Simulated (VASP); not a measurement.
# PaS (P-6m2) in VASP: single point with PBE

Aim: the single point of PaS with PBE.

Program: VASP 6.6.1. These are calculated values, not measurements. Logs are shortened: lines on timing, memory, paths and dates and some standing lists are left out, and cuts for length are marked.

## Step 1: The cell of the first run

The structure is hexagonal, space group P-6m2 (No. 187). Conventional cell: a = 3.599 Å, b = 3.599 Å, c = 3.832 Å, α = 90.00°, β = 90.00°, γ = 120.00°. Within 3.9 Å of Pa (site symmetry -6m2) lie 6 S at 2.83 Å and 8 Pa at 3.60 to 3.83 Å. S (site symmetry -6m2) has 6 Pa at 2.83 Å and 8 S at 3.60 to 3.83 Å within 3.9 Å.

## Step 2: Single point, PBE, collinear spin

File INCAR:

```
SYSTEM = PaS
PREC = Accurate
ENCUT = 500
EDIFF = 1E-6
ISMEAR = 0
SIGMA = 0.05
LREAL = .FALSE.
LASPH = .TRUE.
NELM = 200
ALGO = Normal
ISIF = 2
LWAVE = .FALSE.
LCHARG = .TRUE.
ISPIN = 2
MAGMOM = 2 -2 0 0
LORBIT = 11
LMAXMIX = 6
GGA = PE
LELF = .TRUE.
LVHAR = .TRUE.
NBANDS = 31
GGA_COMPAT = .FALSE.
```

File KPOINTS:

```
Automatic mesh
0
G
  12 6 10
  0 0 0
```

File POSCAR:

```
PaS
1.0
    3.5991594351      0.0000000000      0.0000000000
   -3.5991594351      6.2339270062      0.0000000000
    0.0000000000      0.0000000000      3.8321592336
Pa S
2 2
Direct
    1.0000000000      0.0000000000      0.0000000000
    1.0000000000      0.5000000000      0.0000000000
    0.6666666667      0.1666666667      0.5000000000
    0.6666666667      0.6666666667      0.5000000000
```

Potentials or basis: VASP PAW PBE potentials, release 64 (Pa, S).

Launch:

```bash
$ cat potpaw_PBE.64/Pa/POTCAR potpaw_PBE.64/S/POTCAR > POTCAR
$ mpirun -np 1 vasp_std > vasp.out
```

OUTCAR:

```text
SYSTEM = PaS
   PREC = Accurate
   ENCUT = 500
   EDIFF = 1E-6
   ISMEAR = 0
   LREAL = .FALSE.
   LASPH = .TRUE.
   NELM = 200
   ISIF = 2
   ISPIN = 2
   LORBIT = 11
   GGA = PE

 ion  position               nearest neighbor table
   1  0.000  0.000  0.000-   4 2.83   4 2.83   3 2.83   3 2.83   3 2.83   3 2.83   2 3.60   2 3.60
                             2 3.60   2 3.60
   2  0.000  0.500  0.000-   3 2.83   3 2.83   4 2.83   4 2.83   4 2.83   4 2.83   1 3.60   1 3.60
                             1 3.60   1 3.60
   3  0.667  0.167  0.500-   2 2.83   2 2.83   1 2.83   1 2.83   1 2.83   1 2.83
   4  0.667  0.667  0.500-   1 2.83   1 2.83   2 2.83   2 2.83   2 2.83   2 2.83

  LATTYP: Found a simple orthorhombic cell.
 ALAT       =     3.5991594351
 B/A-ratio  =     1.0647372818
 C/A-ratio  =     1.7320508076

  Lattice vectors:

 A1 = (  -3.5991594351,   0.0000000000,   0.0000000000)
 A2 = (   0.0000000000,   0.0000000000,   3.8321592336)
 A3 = (   0.0000000000,   6.2339270062,   0.0000000000)

Analysis of symmetry for initial positions (statically):
=====================================================================
 Subroutine PRICEL returns following result:

  LATTYP: Found a hexagonal cell.
 ALAT       =     3.5991594351
 C/A-ratio  =     1.0647372818
[... 12 lines left out ...]
 Subroutine GETGRP returns: Found  4 space group operations
 (whereof  4 operations were pure point group operations)
 out of a pool of  8 trial point group operations.

The static configuration has the point symmetry C_2v.

Analysis of symmetry for dynamics (positions and initial velocities):
=====================================================================
 Subroutine PRICEL returns following result:

  LATTYP: Found a hexagonal cell.
 ALAT       =     3.5991594351
 C/A-ratio  =     1.0647372818
[... 12 lines left out ...]
 Subroutine GETGRP returns: Found  4 space group operations
 (whereof  4 operations were pure point group operations)
 out of a pool of  8 trial point group operations.

The dynamic configuration has the point symmetry C_2v.

Analysis of structural, dynamic, and magnetic symmetry:
=====================================================================
 Subroutine PRICEL returns following result:

  LATTYP: Found a hexagonal cell.
 ALAT       =     3.5991594351
 C/A-ratio  =     1.0647372818
[... 12 lines left out ...]
 Subroutine GETGRP returns: Found  4 space group operations
 (whereof  4 operations were pure point group operations)
 out of a pool of  8 trial point group operations.

The overall configuration has the point symmetry C_2v.

 Subroutine INISYM returns: Found  4 space group operations
 (whereof  4 operations are pure point group operations),
 and found     2 'primitive' translations

----------------------------------------------------------------------------------------

                                     Primitive cell

  volume of cell :      42.9909

  direct lattice vectors                    reciprocal lattice vectors
     3.599159435  0.000000000  0.000000000     0.277842651  0.160412530  0.000000000
    -1.799579718  3.116963503  0.000000000     0.000000000  0.320825059  0.000000000
     0.000000000  0.000000000  3.832159234     0.000000000  0.000000000  0.260949491

  length of vectors
     3.599159435  3.599159435  3.832159234     0.320825059  0.320825059  0.260949491

  position of ions in fractional coordinates (direct lattice)
     0.000000000  0.000000000  0.000000000
     0.666666667  0.333333333  0.500000000

  ion indices of the primitive-cell ions
   primitive index   ion index
                 1           1
                 2           3

----------------------------------------------------------------------------------------

 KPOINTS: Automatic mesh

Automatic generation of k-mesh.
 Grid dimensions read from file:
 generate k-points for:   12    6   10

 Generating k-lattice:

  Cartesian coordinates                     Fractional coordinates (reciprocal lattice)
     0.023153554  0.013367711  0.000000000     0.083333333  0.000000000  0.000000000
     0.000000000  0.026735422  0.000000000     0.000000000  0.166666667  0.000000000
     0.000000000  0.000000000  0.026094949     0.000000000  0.000000000  0.100000000

  Length of vectors
     0.026735422  0.026735422  0.026094949

  Shift w.r.t. Gamma in fractional coordinates (k-lattice)
     0.000000000  0.000000000  0.000000000

 Subroutine IBZKPT returns following result:
 ===========================================

 Found    150 irreducible k-points:

 Following reciprocal coordinates:
            Coordinates               Weight
  0.000000  0.000000  0.000000      1.000000
  0.083333  0.000000  0.000000      4.000000
  0.166667  0.000000  0.000000      4.000000
  0.250000  0.000000  0.000000      4.000000
  0.333333  0.000000  0.000000      4.000000
  0.416667  0.000000  0.000000      4.000000
[... 16 lines left out ...]
 -0.333333  0.333333  0.000000      2.000000
  0.000000  0.500000  0.000000      1.000000
 [... further k-points ...]
   k-points           NKPTS =    150   k-points in BZ     NKDIM =    150   number of bands    NBANDS=     31
   number of dos      NEDOS =    301   number of ions     NIONS =      4
   total plane-waves  NPLWV =  42336
   dimension x,y,z NGX =    28 NGY =   54 NGZ =   28
   dimension x,y,z NGXF=    56 NGYF=  108 NGZF=   56
   ions per type =               2   2
   NGX,Y,Z   is equivalent  to a cutoff of  12.93, 12.47, 12.15 a.u.
   NGXF,Y,Z  is equivalent  to a cutoff of  25.87, 24.94, 24.29 a.u.
 SYSTEM =  PaS
   PREC   = accura    normal or accurate (medium, high low for compatibility)
   ISTART =      0    job   : 0-new  1-cont  2-samecut
   ICHARG =      2    charge: 1-file 2-atom 10-const
   ISPIN  =      2    spin polarized calculation?
   LNONCOLLINEAR =      F non collinear calculations
   LSORBIT =      F    spin-orbit coupling
   LASPH  =      T    aspherical Exc in radial PAW
   ENCUT  =  500.0 eV  36.75 Ry    6.06 a.u.   6.56 13.12  6.99*2*pi/ulx,y,z
   NELM   =    200;   NELMIN=  2; NELMDL= -5     # of ELM steps
   EDIFF  = 0.1E-05   stopping-criterion for ELM
   LREAL  =      F    real-space projection
   EDIFFG = 0.1E-04   stopping-criterion for IOM
   NSW    =      0    number of steps for IOM
   IBRION =     -1    ionic relax: 0-MD 1-quasi-New 2-CG
   NFREE  =      0    steps in history (QN), initial steepest desc. (CG)
   ISIF   =      2    stress and relaxation
   ISYM   =      2    0-nonsym 1-usesym 2-fastsym
   POTIM  = 0.5000    time-step for ionic-motion
   TEBEG  =    0.0;   TEEND  =   0.0 temperature during run
   PSTRESS=    0.0 pullay stress
   NELECT =      38.0000    total number of electrons
   NUPDOWN=      -1.0000    fix difference up-down
   EMIN   =  10.00;   EMAX   =-10.00  energy-range for DOS
   EFERMI =   0.00;   METHOD = LEGACY
   ISMEAR =     0;   SIGMA  =   0.05  broadening in eV -4-tet -1-fermi 0-gaus
   EFERMI_NEDOS =   21; number of points for ismear=-14 and -15
   IALGO  =     38    algorithm
   IMIX   =      4    mixing-type and parameters
     AMIX     =   0.40;   BMIX     =  1.00
     AMIX_MAG =   1.60;   BMIX_MAG =  1.00
  volume/ion in A,a.u.               =      21.50       145.06
  Fermi-wavevector in a.u.,A,eV,Ry     =   1.247002  2.356493 21.157259  1.555015
  Thomas-Fermi vector in A             =   2.381154
   LORBIT       =     11    0 simple, 1 ext, 2 COOP (PROOUT), +10 PAW based schemes
   GGA     = PE    functional components
   LHFCALC =     F    Hartree Fock is set to
   AEXX    =    0.0000 exact exchange contribution
   IVDW    =     0    specifies the selected vdW correction
   LEPSILON=     F    determine dielectric tensor
   LRPA    =     F    only Hartree local field effects (RPA)
 spin polarized calculation
 Gauss-broadening in eV      SIGMA  =   0.05
  energy-cutoff  :      500.00
  volume of cell :       85.98
 maximum number of plane-waves:      2204
 NGX is ok and might be reduce to    28
   NGX = 13   NGY = 27   NGZ = 13

 number of electron      37.9999999 magnetization      -0.0000000

 number of electron      37.9999999 magnetization       0.0000000

 Free energy of the ion-electron system (eV)
  ---------------------------------------------------
  ext. energy  EPLUGINS =         0.00000000
  ---------------------------------------------------
  free energy    TOTEN  =       -32.31852421 eV

  energy without entropy =      -32.30786792  energy(sigma->0) =      -32.31319607

 E-fermi :  10.9601     XC(G=0): -11.3702

 val. band max:       10.9579547516   @ k =   0.0000   0.3333   0.4000
 cond. band min:      10.9612221509   @ k =   0.3333   0.1667   0.0000
 fundamental gap:      0.0032673994
 Fermi energy:        10.9600842977

 spin component 1

 k-point     1 :       0.0000    0.0000    0.0000
  band No.  band energies     occupation
      1     -31.4089      1.00000
      2     -31.2984      1.00000
      3      -9.1261      1.00000
      4      -7.9155      1.00000
      5      -7.6145      1.00000
      6      -7.5826      1.00000
[... 805 lines left out ...]
     30      12.4828      0.00000
     31      12.5954      0.00000

 [... further k-points ...]

 spin component 2

 k-point     1 :       0.0000    0.0000    0.0000
  band No.  band energies     occupation
      1     -31.4089      1.00000
      2     -31.2984      1.00000
      3      -9.1261      1.00000
      4      -7.9155      1.00000
      5      -7.6145      1.00000
      6      -7.5826      1.00000
[... 805 lines left out ...]
     30      12.4828      0.00000
     31      12.5954      0.00000

 [... further k-points ...]
[... 5 lines left out ...]
  --------------------------------------------------------------------------------------
  -------------------------------------------------------------------------------------
  Total       -0.1157514     -0.1158704     -0.0396687      0.0000000      0.0000000      0.0000000
  in kB       -2.1569023     -2.1591207     -0.7391834      0.0000000      0.0000000      0.0000000
  external PRESSURE =      -1.6850688 kB  Pullay stress =       0.0000000 kB

 VOLUME and BASIS-vectors are now :
 -----------------------------------------------------------------------------
  energy-cutoff  :      500.00
  volume of cell :       85.98
      direct lattice vectors                 reciprocal lattice vectors
     3.599159435  0.000000000  0.000000000     0.277842651  0.160412530  0.000000000
    -3.599159435  6.233927006  0.000000000     0.000000000  0.160412530  0.000000000
     0.000000000  0.000000000  3.832159234     0.000000000  0.000000000  0.260949491

 POSITION                                       TOTAL-FORCE (eV/Angst)
 -----------------------------------------------------------------------------------
      0.00000      0.00000      0.00000         0.000000      0.000003      0.000000
     -1.79958      3.11696      0.00000         0.000000      0.000003      0.000000
      1.79958      1.03899      1.91608        -0.000000     -0.000003      0.000000
      0.00000      4.15595      1.91608        -0.000000     -0.000003      0.000000
 -----------------------------------------------------------------------------------
    total drift:                               -0.000003     -0.000029     -0.000000

  FREE ENERGIE OF THE ION-ELECTRON SYSTEM (eV)
  ---------------------------------------------------
  free  energy   TOTEN  =       -32.3185242115 eV

  energy  without entropy=      -32.3078679239  energy(sigma->0) =      -32.31319607

 total charge

# of ion       s       p       d       f       tot
--------------------------------------------------
    1        2.153   5.885   1.277   1.372  10.686
    2        2.153   5.885   1.277   1.372  10.686
    3        1.324   2.425   0.000   0.000   3.750
    4        1.324   2.425   0.000   0.000   3.750
--------------------------------------------------
tot          6.954  16.619   2.553   2.744  28.870

 magnetization (x)

# of ion       s       p       d       f       tot
--------------------------------------------------
    1        0.000   0.000   0.000   0.001   0.001
    2       -0.000  -0.000  -0.000  -0.001  -0.001
    3       -0.000  -0.000   0.000   0.000  -0.000
    4        0.000   0.000   0.000   0.000   0.000
--------------------------------------------------
tot          0.000   0.000   0.000   0.000   0.000
```

It took 37 min on 1 thread of Intel Xeon 8259CL, shared host; peak memory 0.65 GiB.

Results:

| Property | Result |
| --- | --- |
| Free energy | -32.3185 eV |
| Pressure | -0.2 GPa |
| Band gap on the k mesh | zero (filled and empty bands overlap) |
| Net moment | 0.00 μB per cell |
| Valence electrons inside the program's atomic spheres | Pa 10.69; S 3.75 |

Caveat: spin-orbit coupling is left out, which moves the levels of the heavy elements.
